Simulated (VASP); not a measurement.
# GaN in VASP: single point with PBEsol

Aim: the single point of GaN with PBEsol.

All numbers are computed with VASP 6.6.1; they aren't measurements. Logs are shortened: lines on timing, memory, paths and dates and some standing lists are left out, and cuts for length are marked.

## Step 1: The cell of the first run

The cell holds a sheet with vacuum, 2 atoms: a = 3.182 Å, b = 3.182 Å, c = 23.800 Å, α = 90.00°, β = 90.00°, γ = 120.00°.

## Step 2: Single point, PBEsol

The input, INCAR:

```
SYSTEM = GaN
PREC     = Accurate       ! precision mode
ENCUT    = 520            ! plane-wave cutoff, eV
EDIFF    = 1E-6           ! SCF threshold, eV
ISMEAR   = 0              ! smearing method
SIGMA    = 0.03           ! smearing width, eV
LREAL    = .FALSE.        ! projectors in reciprocal space
LASPH    = .TRUE.         ! aspherical terms in the spheres
NELM     = 120            ! most SCF steps
ALGO     = Normal         ! electronic algorithm
ISIF     = 2              ! what is computed and relaxed
LWAVE    = .FALSE.        ! write WAVECAR
LCHARG   = .FALSE.        ! write CHGCAR
LDIPOL   = .TRUE.       
IDIPOL   = 3            
DIPOL    = 0.5 0.5 0.294
GGA      = PS             ! functional
NBANDS   = 16             ! bands
GGA_COMPAT= .FALSE.      
NELMDL   = -8
```

The input, KPOINTS:

```
Automatic mesh
0
G
  12 12 1
  0 0 0
```

The input, POSCAR:

```
GaN
1.0
    3.1823505439      0.0000000000      0.0000000000
   -1.5911752720      2.7559964148      0.0000000000
    0.0000000000      0.0000000000     23.8000000000
Ga N
1 1
Direct
    0.3333333333      0.6666666667      0.2941176471
    0.6666666667      0.3333333333      0.2941176471
```

Potentials or basis: VASP PAW PBE potentials, release 64 (Ga_d, N).

The run is started by

```bash
$ cat potpaw_PBE.64/Ga_d/POTCAR potpaw_PBE.64/N/POTCAR > POTCAR
$ mpirun -np 1 vasp_std > vasp.out
```

OUTCAR:

```text
SYSTEM = GaN
   PREC = Accurate
   ENCUT = 520
   EDIFF = 1E-6
   ISMEAR = 0
   LREAL = .FALSE.
   LASPH = .TRUE.
   NELM = 120
   ISIF = 2
   GGA = PS
   NELMDL = -8

 ion  position               nearest neighbor table
   1  0.333  0.667  0.294-   2 1.84   2 1.84   2 1.84
   2  0.667  0.333  0.294-   1 1.84   1 1.84   1 1.84

  LATTYP: Found a hexagonal cell.
 ALAT       =     3.1823505439
 C/A-ratio  =     7.4787487022

  Lattice vectors:

 A1 = (   3.1823505439,   0.0000000000,   0.0000000000)
 A2 = (  -1.5911752720,   2.7559964148,   0.0000000000)
 A3 = (   0.0000000000,   0.0000000000,  23.8000000000)

Analysis of symmetry for initial positions (statically):
=====================================================================
 Subroutine PRICEL returns:
 Original cell was already a primitive cell.

 Routine SETGRP: Setting up the symmetry group for a
 hexagonal supercell.

 Subroutine GETGRP returns: Found 12 space group operations
 (whereof  6 operations were pure point group operations)
 out of a pool of 24 trial point group operations.

The static configuration has the point symmetry C_3v.
 The point group associated with its full space group is D_3h.

Analysis of symmetry for dynamics (positions and initial velocities):
=====================================================================
 Subroutine PRICEL returns:
 Original cell was already a primitive cell.

 Routine SETGRP: Setting up the symmetry group for a
 hexagonal supercell.

 Subroutine GETGRP returns: Found 12 space group operations
 (whereof  6 operations were pure point group operations)
 out of a pool of 24 trial point group operations.

The dynamic configuration has the point symmetry C_3v.
 The point group associated with its full space group is D_3h.

 Subroutine INISYM returns: Found 12 space group operations
 (whereof  6 operations are pure point group operations),
 and found     1 'primitive' translations

----------------------------------------------------------------------------------------

                                     Primitive cell

  volume of cell :     208.7390

  direct lattice vectors                    reciprocal lattice vectors
     3.182350544  0.000000000  0.000000000     0.314233139  0.181422587  0.000000000
    -1.591175272  2.755996415  0.000000000     0.000000000  0.362845174  0.000000000
     0.000000000  0.000000000 23.800000000     0.000000000  0.000000000  0.042016807

  length of vectors
     3.182350544  3.182350544 23.800000000     0.362845174  0.362845174  0.042016807

  position of ions in fractional coordinates (direct lattice)
     0.333333333  0.666666667  0.294117647
     0.666666667  0.333333333  0.294117647

  ion indices of the primitive-cell ions
   primitive index   ion index
                 1           1
                 2           2

----------------------------------------------------------------------------------------

 KPOINTS: Automatic mesh

Automatic generation of k-mesh.
 Grid dimensions read from file:
 generate k-points for:   12   12    1

 Generating k-lattice:

  Cartesian coordinates                     Fractional coordinates (reciprocal lattice)
     0.026186095  0.015118549  0.000000000     0.083333333  0.000000000  0.000000000
     0.000000000  0.030237098  0.000000000     0.000000000  0.083333333  0.000000000
     0.000000000  0.000000000  0.042016807     0.000000000  0.000000000  1.000000000

  Length of vectors
     0.030237098  0.030237098  0.042016807

  Shift w.r.t. Gamma in fractional coordinates (k-lattice)
     0.000000000  0.000000000  0.000000000

 Subroutine IBZKPT returns following result:
 ===========================================

 Found     19 irreducible k-points:

 Following reciprocal coordinates:
            Coordinates               Weight
  0.000000  0.000000  0.000000      1.000000
  0.083333 -0.000000  0.000000      6.000000
  0.166667 -0.000000  0.000000      6.000000
  0.250000  0.000000  0.000000      6.000000
  0.333333 -0.000000  0.000000      6.000000
  0.416667  0.000000  0.000000      6.000000
[... 11 lines left out ...]
  0.333333  0.250000  0.000000     12.000000
  0.333333  0.333333  0.000000      2.000000
   k-points           NKPTS =     19   k-points in BZ     NKDIM =     19   number of bands    NBANDS=     16
   number of dos      NEDOS =    301   number of ions     NIONS =      2
   total plane-waves  NPLWV = 103680
   dimension x,y,z NGX =    24 NGY =   24 NGZ =  180
   dimension x,y,z NGXF=    48 NGYF=   48 NGZF=  360
   ions per type =               1   1
   NGX,Y,Z   is equivalent  to a cutoff of  12.54, 12.54, 12.57 a.u.
   NGXF,Y,Z  is equivalent  to a cutoff of  25.08, 25.08, 25.15 a.u.
 SYSTEM =  GaN
   PREC   = accura    normal or accurate (medium, high low for compatibility)
   ISTART =      0    job   : 0-new  1-cont  2-samecut
   ICHARG =      2    charge: 1-file 2-atom 10-const
   ISPIN  =      1    spin polarized calculation?
   LNONCOLLINEAR =      F non collinear calculations
   LSORBIT =      F    spin-orbit coupling
   LASPH  =      T    aspherical Exc in radial PAW
   ENCUT  =  520.0 eV  38.22 Ry    6.18 a.u.   5.92  5.92 44.25*2*pi/ulx,y,z
   NELM   =    120;   NELMIN=  2; NELMDL= -8     # of ELM steps
   EDIFF  = 0.1E-05   stopping-criterion for ELM
   LREAL  =      F    real-space projection
   EDIFFG = 0.1E-04   stopping-criterion for IOM
   NSW    =      0    number of steps for IOM
   IBRION =     -1    ionic relax: 0-MD 1-quasi-New 2-CG
   NFREE  =      0    steps in history (QN), initial steepest desc. (CG)
   ISIF   =      2    stress and relaxation
   ISYM   =      2    0-nonsym 1-usesym 2-fastsym
   POTIM  = 0.5000    time-step for ionic-motion
   TEBEG  =    0.0;   TEEND  =   0.0 temperature during run
   PSTRESS=    0.0 pullay stress
   NELECT =      18.0000    total number of electrons
   NUPDOWN=      -1.0000    fix difference up-down
   EMIN   =  10.00;   EMAX   =-10.00  energy-range for DOS
   EFERMI =   0.00;   METHOD = LEGACY
   ISMEAR =     0;   SIGMA  =   0.03  broadening in eV -4-tet -1-fermi 0-gaus
   EFERMI_NEDOS =   21; number of points for ismear=-14 and -15
   IALGO  =     38    algorithm
   IMIX   =      4    mixing-type and parameters
     AMIX     =   0.40;   BMIX     =  1.00
     AMIX_MAG =   1.60;   BMIX_MAG =  1.00
  volume/ion in A,a.u.               =     104.37       704.32
  Fermi-wavevector in a.u.,A,eV,Ry     =   0.723266  1.366774  7.117386  0.523113
  Thomas-Fermi vector in A             =   1.813438
   LORBIT       =      0    0 simple, 1 ext, 2 COOP (PROOUT), +10 PAW based schemes
   GGA     = PS    functional components
   LHFCALC =     F    Hartree Fock is set to
   AEXX    =    0.0000 exact exchange contribution
   IVDW    =     0    specifies the selected vdW correction
   LEPSILON=     F    determine dielectric tensor
   LRPA    =     F    only Hartree local field effects (RPA)
 non-spin polarized calculation
 Gauss-broadening in eV      SIGMA  =   0.03
  energy-cutoff  :      520.00
  volume of cell :      208.74
 maximum number of plane-waves:      5660
 NGX is ok and might be reduce to    24

 dipolmoment           0.000000      0.000000     -0.000008 electrons x Angstroem

 number of electron      17.9999992 magnetization

 dipolmoment           0.000000      0.000000      0.000003 electrons x Angstroem

 Free energy of the ion-electron system (eV)
  ---------------------------------------------------
  ext. energy  EPLUGINS =         0.00000000
  ---------------------------------------------------
  free energy    TOTEN  =       -12.25520007 eV

  energy without entropy =      -12.25520007  energy(sigma->0) =      -12.25520007

 E-fermi :  -4.1488     XC(G=0):  -1.8635

 val. band max:       -4.2718197004   @ k =   0.3333   0.3333   0.0000
 cond. band min:      -1.9334102115   @ k =   0.0000   0.0000   0.0000
 fundamental gap:      2.3384094889
 Fermi energy:        -4.1487939855

 k-point     1 :       0.0000    0.0000    0.0000
  band No.  band energies     occupation
      1     -19.6322      2.00000
      2     -17.5883      2.00000
      3     -17.5883      2.00000
      4     -17.2974      2.00000
      5     -17.2974      2.00000
      6     -16.6362      2.00000
[... 8 lines left out ...]
     15       2.5043      0.00000
     16       2.8122      0.00000

 k-point     2 :       0.0833   -0.0000    0.0000
  band No.  band energies     occupation
      1     -19.5751      2.00000
      2     -17.5909      2.00000
      3     -17.5669      2.00000
      4     -17.3069      2.00000
      5     -17.2987      2.00000
      6     -16.6008      2.00000
[... 8 lines left out ...]
     15       2.6603      0.00000
     16       2.8942      0.00000

 k-point     3 :       0.1667   -0.0000    0.0000
  band No.  band energies     occupation
      1     -19.4228      2.00000
      2     -17.5908      2.00000
      3     -17.5078      2.00000
      4     -17.3324      2.00000
      5     -17.3024      2.00000
      6     -16.4885      2.00000
[... 8 lines left out ...]
     15       3.1021      0.00000
     16       3.1260      0.00000

 k-point     4 :       0.2500    0.0000    0.0000
  band No.  band energies     occupation
      1     -19.2295      2.00000
      2     -17.5723      2.00000
      3     -17.4247      2.00000
      4     -17.3665      2.00000
      5     -17.3075      2.00000
      6     -16.2812      2.00000
[... 8 lines left out ...]
     15       3.5276      0.00000
     16       3.6938      0.00000
[... 229 lines left out ...]
 k-point    17 :       0.2500    0.2500    0.0000
  band No.  band energies     occupation
      1     -18.9055      2.00000
      2     -17.5440      2.00000
      3     -17.4111      2.00000
      4     -17.3383      2.00000
      5     -17.2698      2.00000
      6     -15.4339      2.00000
[... 8 lines left out ...]
     15       5.3463      0.00000
     16       5.3969      0.00000

 k-point    18 :       0.3333    0.2500    0.0000
  band No.  band energies     occupation
      1     -18.8563      2.00000
      2     -17.5311      2.00000
      3     -17.4152      2.00000
      4     -17.3476      2.00000
      5     -17.2572      2.00000
      6     -15.1658      2.00000
[... 8 lines left out ...]
     15       6.2860      0.00000
     16       6.3988      0.00000

 k-point    19 :       0.3333    0.3333    0.0000
  band No.  band energies     occupation
      1     -18.8354      2.00000
      2     -17.5329      2.00000
      3     -17.4124      2.00000
      4     -17.3553      2.00000
      5     -17.2571      2.00000
      6     -15.0543      2.00000
[... 8 lines left out ...]
     15       7.1256      0.00000
     16       7.5039      0.00000

------------------------ aborting loop because EDIFF is reached ----------------------------------------

 vacuum level on the upper side and lower side of the slab       (xc-potential included)        -0.010        -0.010

  FORCE on cell =-STRESS in cart. coord.  units (eV):
  Direction    XX          YY          ZZ          XY          YZ          ZX
  --------------------------------------------------------------------------------------
  -------------------------------------------------------------------------------------
  Total       -0.1039752     -0.1039752     -0.0131244      0.0000000      0.0000000     -0.0000000
  in kB       -0.7980624     -0.7980624     -0.1007366      0.0000000      0.0000000     -0.0000000
  external PRESSURE =      -0.5656205 kB  Pullay stress =       0.0000000 kB

 VOLUME and BASIS-vectors are now :
 -----------------------------------------------------------------------------
  energy-cutoff  :      520.00
  volume of cell :      208.74
      direct lattice vectors                 reciprocal lattice vectors
     3.182350544  0.000000000  0.000000000     0.314233139  0.181422587  0.000000000
    -1.591175272  2.755996415  0.000000000     0.000000000  0.362845174  0.000000000
     0.000000000  0.000000000 23.800000000     0.000000000  0.000000000  0.042016807

 POSITION                                       TOTAL-FORCE (eV/Angst)
 -----------------------------------------------------------------------------------
     -0.00000      1.83733      7.00000        -0.000000      0.000000      0.000000
      1.59118      0.91867      7.00000         0.000000     -0.000000     -0.000000
 -----------------------------------------------------------------------------------
    total drift:                                0.000006     -0.000003      0.000185

  FREE ENERGIE OF THE ION-ELECTRON SYSTEM (eV)
  ---------------------------------------------------
  free  energy   TOTEN  =       -12.2552000701 eV

  energy  without entropy=      -12.2552000701  energy(sigma->0) =      -12.25520007

 vacuum level on the upper side and lower side of the slab         1.107         1.106
```

Run time: 1.8 min. Hardware: 1 thread of AMD EPYC 7R43 (Zen 3), shared host; peak memory 0.27 GiB.

Results:

```
Free energy            : -12.2552 eV
Band gap on the k mesh : 2.34 eV (least direct gap 2.59 eV)
```

Levels at points of the mesh, in eV from the valence-band top:
| k point | band 6 | band 7 | band 8 | band 9 | band 10 | band 11 | band 12 | band 13 |
| --- | --- | --- | --- | --- | --- | --- | --- | --- |
| (0.00, 0.00, 0.00) | -12.36 | -2.69 | -0.25 | -0.25 | 2.34 | 4.93 | 5.26 | 5.64 |
| (0.50, 0.00, 0.00) | -11.18 | -6.20 | -2.12 | -0.36 | 4.78 | 5.37 | 8.40 | 9.45 |

Caveat: the PAW data sets were made with another functional, which shifts forces and pressure a little.
